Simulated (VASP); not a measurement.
# AlN (R3m) in VASP: a series of runs, part 2 of 3

VASP 6.6.1. The steps go on from the part before.

### 4 Relaxation of cell and atoms, PBE

This run uses another cell than the first one, of 15.33 Å³/atom.

INCAR

```
SYSTEM = AlN
PREC = Accurate
ENCUT = 600
EDIFF = 1E-6
ISMEAR = 0
SIGMA = 0.1
LREAL = .FALSE.
LASPH = .TRUE.
NELM = 80
ALGO = Normal
ISIF = 3
LWAVE = .FALSE.
LCHARG = .FALSE.
GGA = PE
IBRION = 2
NSW = 90
EDIFFG = -0.04
```

KPOINTS

```
Automatic mesh
0
G
  6 6 6
  0 0 0
```

POSCAR

```
AlN
1.0
    2.0821799000      1.2021471300      4.0819962900
   -2.0821799000      1.2021471300      4.0819962900
    0.0000000000     -2.4042942600      4.0819962900
Al N
2 2
Direct
    0.3391568400      0.3391568400      0.3391568400
    0.4781746300      0.4781746300      0.4781746300
    0.6884493600      0.6884493600      0.6884493600
    0.0245620200      0.0245620200      0.0245620200
```

Potentials or basis: VASP PAW PBE potentials, release 64 (Al, N).

The run is started by

```bash
cat potpaw_PBE.64/Al/POTCAR potpaw_PBE.64/N/POTCAR > POTCAR
mpirun -np 1 vasp_std > vasp.out
```

OUTCAR:

```text
SYSTEM = AlN
   PREC = Accurate
   ENCUT = 600
   EDIFF = 1E-6
   ISMEAR = 0
   LREAL = .FALSE.
   LASPH = .TRUE.
   NELM = 80
   ISIF = 3
   GGA = PE
   IBRION = 2
   NSW = 90
   EDIFFG = -0.04

 ion  position               nearest neighbor table
   1  0.339  0.339  0.339-   2 1.70   3 2.41   3 2.41   3 2.41   4 2.42   4 2.42   4 2.42
   2  0.478  0.478  0.478-   1 1.70
   3  0.688  0.688  0.688-   1 2.41   1 2.41   1 2.41
   4  0.025  0.025  0.025-   1 2.42   1 2.42   1 2.42

  LATTYP: Found a trigonal (rhomboedric) cell.
 ALAT       =     4.7374386085
 COS(alpha) =     0.6136514319

  Lattice vectors:

 A1 = (   2.0821799000,   1.2021471300,   4.0819962900)
 A2 = (  -2.0821799000,   1.2021471300,   4.0819962900)
 A3 = (   0.0000000000,  -2.4042942600,   4.0819962900)

Analysis of symmetry for initial positions (statically):
=====================================================================
 Subroutine PRICEL returns:
 Original cell was already a primitive cell.

 Routine SETGRP: Setting up the symmetry group for a
 trigonal (rhombohedral) supercell.

 Subroutine GETGRP returns: Found  6 space group operations
 (whereof  6 operations were pure point group operations)
 out of a pool of 12 trial point group operations.

The static configuration has the point symmetry C_3v.

Analysis of symmetry for dynamics (positions and initial velocities):
=====================================================================
 Subroutine PRICEL returns:
 Original cell was already a primitive cell.

 Routine SETGRP: Setting up the symmetry group for a
 trigonal (rhombohedral) supercell.

 Subroutine GETGRP returns: Found  6 space group operations
 (whereof  6 operations were pure point group operations)
 out of a pool of 12 trial point group operations.

The dynamic configuration has the point symmetry C_3v.

 Subroutine INISYM returns: Found  6 space group operations
 (whereof  6 operations are pure point group operations),
 and found     1 'primitive' translations

[... 120 lines left out ...]
  Fermi-wavevector in a.u.,A,eV,Ry     =   1.046200  1.977032 14.892059  1.094535
  Thomas-Fermi vector in A             =   2.181029
   LORBIT       =      0    0 simple, 1 ext, 2 COOP (PROOUT), +10 PAW based schemes
   GGA     = PE    functional components
   LHFCALC =     F    Hartree Fock is set to
   AEXX    =    0.0000 exact exchange contribution
   IVDW    =     0    specifies the selected vdW correction
   LEPSILON=     F    determine dielectric tensor
   LRPA    =     F    only Hartree local field effects (RPA)
 conjugate gradient relaxation of ions
 non-spin polarized calculation
 Gauss-broadening in eV      SIGMA  =   0.10
  energy-cutoff  :      600.00
  volume of cell :       61.31
 maximum number of plane-waves:      2070
 NGX is ok and might be reduce to    40

--------------------------------------- Ionic step        1  -------------------------------------------

 number of electron      16.0000000 magnetization

 Free energy of the ion-electron system (eV)
  ---------------------------------------------------
  ext. energy  EPLUGINS =         0.00000000
  ---------------------------------------------------
  free energy    TOTEN  =       -11.85583162 eV

  energy without entropy =      -11.83746010  energy(sigma->0) =      -11.84664586

------------------------ aborting loop because EDIFF is reached ----------------------------------------

  FORCE on cell =-STRESS in cart. coord.  units (eV):
  Direction    XX          YY          ZZ          XY          YZ          ZX
  --------------------------------------------------------------------------------------
  -------------------------------------------------------------------------------------
  Total       -7.9625034     -7.9625035     29.0448453     -0.0000000      0.0000000      0.0000000
  in kB     -208.0944435   -208.0944450    759.0666654     -0.0000000      0.0000000      0.0000000
  external PRESSURE =     114.2925923 kB  Pullay stress =       0.0000000 kB
[... 1193 lines left out ...]
      1      -4.9671      2.00000
      2      -3.9983      2.00000
      3       2.3154      2.00000
      4       3.1612      2.00000
      5       5.6119      2.00000
      6       6.4061      2.00000
      7       7.1896      2.00000
      8       7.5895      2.00000
      9      12.1730      0.00000
     10      15.3845      0.00000
     11      18.0003      0.00000
     12      19.2976      0.00000

 [... further k-points ...]

[... ionic steps 4 to 47 ...]

--------------------------------------- Ionic step       48  -------------------------------------------

 number of electron      16.0000000 magnetization

------------------------ aborting loop because EDIFF is reached ----------------------------------------
[... 71 lines left out ...]
--------------------------------------- Ionic step       50  -------------------------------------------

 number of electron      16.0000000 magnetization

 Free energy of the ion-electron system (eV)
  ---------------------------------------------------
  ext. energy  EPLUGINS =         0.00000000
  ---------------------------------------------------
  free energy    TOTEN  =       -28.48316431 eV

  energy without entropy =      -28.48316431  energy(sigma->0) =      -28.48316431

 E-fermi :   7.0378     XC(G=0): -11.1060

 val. band max:        6.5824405408   @ k =   0.0000   0.0000   0.0000
 cond. band min:       9.3796386721   @ k =   0.5000   0.5000  -0.0000
 fundamental gap:      2.7971981313
 Fermi energy:         7.0377978448
[... 391 lines left out ...]
  FREE ENERGIE OF THE ION-ELECTRON SYSTEM (eV)
  ---------------------------------------------------
  free  energy   TOTEN  =       -28.4831643071 eV

  energy  without entropy=      -28.4831643071  energy(sigma->0) =      -28.48316431

 reached required accuracy - stopping structural energy minimisation
```

OSZICAR:

```text
N       E                     dE             d eps       ncg     rms          rms(c)
DAV:   1     0.551810425307E+02    0.55181E+02   -0.70033E+03   768   0.126E+03
DAV:   2    -0.796205611083E+01   -0.63143E+02   -0.57231E+02  1016   0.194E+02
DAV:   3    -0.137783344392E+02   -0.58163E+01   -0.54763E+01  1008   0.633E+01
[... 500 lines left out ...]
DAV:   1    -0.284832367402E+02   -0.24516E-03   -0.15733E-02   768   0.116E+00    0.534E-02
DAV:   2    -0.284831972735E+02    0.39467E-04   -0.36571E-04   988   0.191E-01    0.331E-02
DAV:   3    -0.284831675079E+02    0.29766E-04   -0.37205E-05   952   0.671E-02    0.119E-02
DAV:   4    -0.284831643617E+02    0.31462E-05   -0.11597E-05   968   0.329E-02    0.295E-03
DAV:   5    -0.284831643071E+02    0.54559E-07   -0.14960E-06   520   0.145E-02
  50 F= -.28483164E+02 E0= -.28483164E+02  d E =-.173355E-03
```

Run time: 13 min. Hardware: 1 thread of Intel Xeon 6975P-C (Granite Rapids), shared host; peak memory 0.27 GiB.

What came out:

- Free energy: -28.4832 eV
- Relaxed volume: 10.23 Å³/atom
- Relaxed cell: a = 5.443 Å, b = 5.443 Å, c = 5.443 Å, α = 32.29°, β = 32.29°, γ = 32.29°
- Space group after relaxing (to 0.1 Å): R3m (No. 160)
- Energy gained by relaxing: 4156.8 meV/atom
- Ionic steps: 50
- Pressure after relaxing: 0.0 GPa
- Largest force after relaxing: 0.014 eV/Å
- Band gap on the k mesh: 2.80 eV (least direct gap 3.20 eV)

Forces on the atoms (eV/Å):
```
Al   0.000  0.000 -0.006
Al   0.000  0.000 -0.001
N    0.000  0.000 -0.008
N    0.000  0.000  0.014
```

Step by step:
| step | energy change (eV) | largest force (eV/Å) | pressure (GPa) | volume (Å³) |
| --- | --- | --- | --- | --- |
| 1 | 0.0000 | 21.8427 | 11.43 | 61.31 |
| 3 | -3.5067 | 3.9272 | 0.42 | 67.17 |
| 5 | -5.5902 | 2.4401 | -15.55 | 64.50 |
| 7 | -5.8699 | 2.0050 | -16.47 | 63.24 |
| 9 | -6.9800 | 1.6328 | -3.86 | 51.80 |
| 11 | -7.2179 | 1.3306 | 3.74 | 49.46 |
| 13 | -7.5799 | 3.2524 | 12.82 | 50.75 |
| 15 | -7.6768 | 1.9713 | 9.87 | 50.82 |
| 17 | -7.9849 | 2.3958 | 6.29 | 53.89 |
| 19 | -7.9629 | 2.8298 | 5.79 | 54.98 |
| 21 | -8.5063 | 3.0483 | -5.57 | 59.46 |
| 23 | -8.7844 | 3.0523 | -8.69 | 60.35 |
| 25 | -10.7040 | 3.1382 | -11.67 | 55.53 |
| 27 | -11.2281 | 2.1822 | -12.39 | 52.91 |
| 29 | -12.2192 | 12.2798 | 33.80 | 37.83 |
| 31 | -12.5885 | 7.3969 | 14.63 | 40.83 |
| 33 | -14.2321 | 8.2121 | 44.92 | 34.06 |
| 35 | -15.6346 | 2.6540 | 50.39 | 33.73 |
| 37 | -16.1334 | 1.5058 | 30.88 | 35.47 |
| 39 | -16.5391 | 0.9842 | 2.29 | 39.44 |
| 41 | -16.5572 | 0.8472 | 0.93 | 39.75 |
| 43 | -16.5916 | 0.6980 | -1.55 | 40.58 |
| 45 | -16.6250 | 0.0623 | 1.19 | 40.53 |
| 47 | -16.6268 | 0.0458 | 0.37 | 40.77 |
| 49 | -16.6272 | 0.0565 | -0.22 | 40.93 |
| 50 | -16.6273 | 0.0141 | -0.05 | 40.92 |

Final structure:
```cif
data_structure
_symmetry_space_group_name_H-M 'P 1'
_symmetry_Int_Tables_number 1
_cell_length_a 5.4434
_cell_length_b 5.4434
_cell_length_c 5.4434
_cell_angle_alpha 32.294
_cell_angle_beta 32.294
_cell_angle_gamma 32.294
_cell_volume 40.92
loop_
_atom_site_label
_atom_site_type_symbol
_atom_site_fract_x
_atom_site_fract_y
_atom_site_fract_z
_atom_site_occupancy
Al1 Al 0.32273 0.32273 0.32273 1
Al2 Al 0.49061 0.49061 0.49061 1
N1 N 0.61109 0.61109 0.61109 1
N2 N 0.10591 0.10591 0.10591 1
```

Levels at points of the mesh, in eV from the valence-band top:
```tsv
k point	band 4	band 5	band 6	band 7	band 8	band 9	band 10	band 11	band 12
(0.00, 0.00, 0.00)	-0.51	-0.51	-0.12	0.00	0.00	3.46	6.79	9.52	11.07
(0.50, 0.00, 0.00)	-5.12	-2.88	-2.14	-1.39	-1.24	4.50	6.73	7.89	9.40
(0.50, 0.50, 0.00)	-5.35	-2.16	-1.85	-0.66	-0.40	2.80	5.79	7.67	9.09
(0.50, 0.50, 0.50)	-3.39	-0.35	-0.35	-0.18	-0.18	5.44	6.71	9.56	10.30
```

Caveat: the volume moved by over 15 % at a fixed basis, so the end points are rough. A k mesh can miss the band edges.

### 5 Single point, PBE, collinear spin, ferromagnetic start

This run uses another cell than the first one, of 15.33 Å³/atom.

INCAR

```
PREC     = Accurate       # precision mode
ENCUT    = 520            # plane-wave cutoff, eV
EDIFF    = 1E-7           # SCF threshold, eV
ISMEAR   = 0              # smearing method
SIGMA    = 0.1            # smearing width, eV
LREAL    = F              # projectors in reciprocal space
LASPH    = T              # aspherical terms in the spheres
NELM     = 150            # most SCF steps
ALGO     = Normal         # electronic algorithm
ISIF     = 2              # what is computed and relaxed
LWAVE    = F              # write WAVECAR
LCHARG   = F              # write CHGCAR
ISPIN    = 2              # spin polarisation
MAGMOM   = 0 0 1 1        # initial moments
LORBIT   = 11             # projections on sites
GGA      = PE             # functional
NBANDS   = 20             # bands
```

KPOINTS

```
regular mesh
0
Gamma
  6 6 6
```

POSCAR is that of step 4.

Potentials or basis: VASP PAW PBE potentials, release 64 (Al, N).

The run is started by

```bash
cat potpaw_PBE.64/Al/POTCAR potpaw_PBE.64/N/POTCAR > POTCAR
mpirun -np 1 vasp_std > vasp.out
```

OUTCAR:

```text
PREC = Accurate
   ENCUT = 520
   EDIFF = 1E-7
   ISMEAR = 0
   LREAL = F
   LASPH = T
   NELM = 150
   ISIF = 2
   ISPIN = 2
   LORBIT = 11
   GGA = PE

 ion  position               nearest neighbor table
   1  0.339  0.339  0.339-   2 1.70   3 2.41   3 2.41   3 2.41   4 2.42   4 2.42   4 2.42
   2  0.478  0.478  0.478-   1 1.70
   3  0.688  0.688  0.688-   1 2.41   1 2.41   1 2.41
   4  0.025  0.025  0.025-   1 2.42   1 2.42   1 2.42

  LATTYP: Found a trigonal (rhomboedric) cell.
[... 1332 lines left out ...]
  energy-cutoff  :      520.00
  volume of cell :       61.31
      direct lattice vectors                 reciprocal lattice vectors
     2.082179900  1.202147130  4.081996290     0.240132949  0.138640822  0.081659392
    -2.082179900  1.202147130  4.081996290    -0.240132949  0.138640822  0.081659392
     0.000000000 -2.404294260  4.081996290     0.000000000 -0.277281645  0.081659392

 POSITION                                       TOTAL-FORCE (eV/Angst)
 -----------------------------------------------------------------------------------
      0.00000      0.00000      4.15331         0.000000      0.000000    -20.260571
      0.00000      0.00000      5.85572         0.000000      0.000000     21.780038
      0.00000      0.00000      8.43074         0.000000     -0.000000     -1.885211
      0.00000      0.00000      0.30079         0.000000     -0.000000      0.365744
 -----------------------------------------------------------------------------------
    total drift:                               -0.000000      0.000000      0.000207

  FREE ENERGIE OF THE ION-ELECTRON SYSTEM (eV)
  ---------------------------------------------------
  free  energy   TOTEN  =       -11.8544509341 eV

  energy  without entropy=      -11.8380266917  energy(sigma->0) =      -11.84623881

 total charge

# of ion       s       p       d       tot
------------------------------------------
    1        0.482   0.398   0.000   0.880
    2        0.637   0.293   0.000   0.930
    3        1.358   2.038   0.000   3.396
    4        1.359   2.024   0.000   3.383
--------------------------------------------------
tot          3.836   4.753   0.000   8.589

 magnetization (x)

# of ion       s       p       d       tot
------------------------------------------
    1       -0.004   0.001   0.000  -0.004
    2        0.009  -0.002   0.000   0.006
    3        0.002   0.112   0.000   0.115
    4        0.003   0.133   0.000   0.136
--------------------------------------------------
tot          0.010   0.244   0.000   0.254
```

stdout:

```text
POSCAR found type information on POSCAR AlN
 POSCAR found :  2 types and       4 ions
 scaLAPACK will be used
 LDA part: xc-table for (Slater+PW92), standard interpolation
 POSCAR, INCAR and KPOINTS ok, starting setup
 FFT: planning ... GRIDC
 FFT: planning ... GRID_SOFT
 FFT: planning ... GRID
 WAVECAR not read
 entering main loop
```

Wall time 61 s (1 thread of Intel Xeon 6975P-C (Granite Rapids), shared host); peak memory 0.25 GiB.

What came out:

```yaml
Free_energy: -11.8545 eV
Pressure: 11.4 GPa
Largest_force: 21.780 eV/Å
Net_moment: 0.33 μB per cell
Site_moments: Al -0.00, +0.01; N +0.12, +0.14 μB
Valence_electrons_inside_the_program's_atomic_spheres: Al 0.88, 0.93; N 3.40, 3.38
```

Forces on the atoms (eV/Å):
```
Al    0.000   0.000 -20.261
Al    0.000   0.000  21.780
N     0.000   0.000  -1.885
N     0.000   0.000   0.366
```

Stress tensor (GPa, compression positive):
```
-20.72   0.00   0.00
  0.00 -20.72   0.00
  0.00   0.00  75.55
```

Caveat: the stress differs along the axes, from -21 to 76 GPa; a moment this small can come from the mesh or the smearing; forces of over 1 eV/Å act on the atoms, so gaps and moduli don't describe the material at rest.

### 6 Single point, PBE

INCAR

```
SYSTEM = AlN
ALGO = Normal
EDIFF = 1E-7
ENCUT = 520
GGA = PE
ISIF = 2
ISMEAR = 0
LASPH = .True.
LCHARG = .True.
LELF = .True.
LREAL = .False.
LVHAR = .True.
LWAVE = .False.
NBANDS = 16
NELM = 100
PREC = Accurate
SIGMA = 0.02
```

KPOINTS

```
k-points
0
Gamma
  12 12 12
  0 0 0
```

POSCAR

```
AlN
1.0
    1.5141404126      0.8741893748      5.1707252890
   -1.5141404126      0.8741893748      5.1707252890
    0.0000000000     -1.7483787496      5.1707252890
Al N
2 2
Direct
    0.6773953607      0.6773953607      0.6773953607
    0.5093907357      0.5093907357      0.5093907357
    0.3890161417      0.3890161417      0.3890161417
    0.8938549120      0.8938549120      0.8938549120
```

Potentials or basis: VASP PAW PBE potentials, release 64 (Al, N).

The run is started by

```bash
cat potpaw_PBE.64/Al/POTCAR potpaw_PBE.64/N/POTCAR > POTCAR
mpirun -np 1 vasp_std > vasp.out
```

Wall time 3.4 min (1 thread of Intel Xeon 6975P-C (Granite Rapids), shared host); peak memory 0.31 GiB.

Results (log left out):

* Free energy: -28.4824 eV
* Pressure: -0.2 GPa
* Largest force: 0.008 eV/Å
* Band gap on the k mesh: 2.78 eV (least direct gap 3.20 eV)

Forces on the atoms (eV/Å):
```
Al   0.000  0.000  0.008
Al   0.000  0.000  0.002
N    0.000  0.000 -0.003
N    0.000  0.000 -0.007
```

Stress tensor (GPa, compression positive):
```
-0.13  0.00  0.00
 0.00 -0.13  0.00
 0.00  0.00 -0.29
```

Levels at points of the mesh, in eV from the valence-band top:
| k point | band 6 | band 7 | band 8 | band 9 | band 10 | band 11 |
| --- | --- | --- | --- | --- | --- | --- |
| (0.00, 0.00, 0.00) | -0.15 | 0.00 | 0.00 | 3.42 | 6.80 | 9.47 |
| (0.50, 0.00, 0.00) | -2.14 | -1.38 | -1.23 | 4.49 | 6.70 | 7.84 |
| (0.50, 0.50, 0.00) | -1.84 | -0.67 | -0.42 | 2.78 | 5.75 | 7.65 |
| (0.50, 0.50, 0.50) | -0.36 | -0.17 | -0.17 | 5.42 | 6.67 | 9.54 |

(Part 2 of 3 ends here.)

The gap in the log of VASP goes by the Fermi energy; the results here count the filled bands.